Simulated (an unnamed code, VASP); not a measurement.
## GaO4 in VASP and in the unnamed code

```xyz
5
Lattice="3.7371 0.0000 0.0000 0.0000 3.7371 0.0000 0.0000 0.0000 6.3744" Properties=species:S:1:pos:R:3 pbc="T T T"
Ga    1.8685    1.8685    0.0000
O     0.0000    1.8685    3.1872
O     1.8685    0.0000    3.1872
O     1.8685    1.8685    1.7025
O     1.8685    1.8685    4.6719
```

Alike in both runs: functional PBE; k mesh 10 × 10 × 6; occupations gaussian, width 0.1 eV; collinear spin.

The unnamed code relaxed the structure, and its values are those at the end. VASP's run is a single point on that final structure, the one shown.

|  | VASP | unnamed code |
| --- | --- | --- |
| version | VASP 6.6.1 | unnamed code |
| potentials or method | VASP PAW PBE potentials, release 64 (Ga_d, O) | scalar-relativistic, plane waves, PAW |
| plane-wave cutoff (eV) | 520 | 420 |
| valence electrons in the cell | 37 | 37 |

```tsv
	VASP	unnamed code	unnamed code less VASP
gap on the k mesh at the Fermi level (eV)	none	none	-
pressure (GPa)	-0.1	0.0	+0.09
rms of the force components (eV/Å)	0.018	0.000	-0.0182
net moment per atom (μB)	1.00	1.00	0.000
size of the moment on the site where the two differ most (μB)	1.71	1.95	+0.240
```

Site moments also hang on the region over which each program counts them. A gap of «none» marks a metal or a gap that the smearing closes.

Run times:

|  | VASP | unnamed code |
| --- | --- | --- |
| wall time | not given | 5.9 min |
| run on | 1 core | 1 thread |
| processor | AMD EPYC 9R45 (Zen 5) | Arm Neoverse V2 |
| launch command | `mpirun -np 1 vasp_std > vasp.out` | `dft run input.yaml --threads 1 --pin off --max-ram 2560MiB --backend cpu --events-out ev --progress --plain --runs-dir out` |

Each time is that of a single run on a host shared with other jobs, which can slow it. The unnamed code's time covers its whole relaxation, of 16 steps. The unnamed code was a development build.
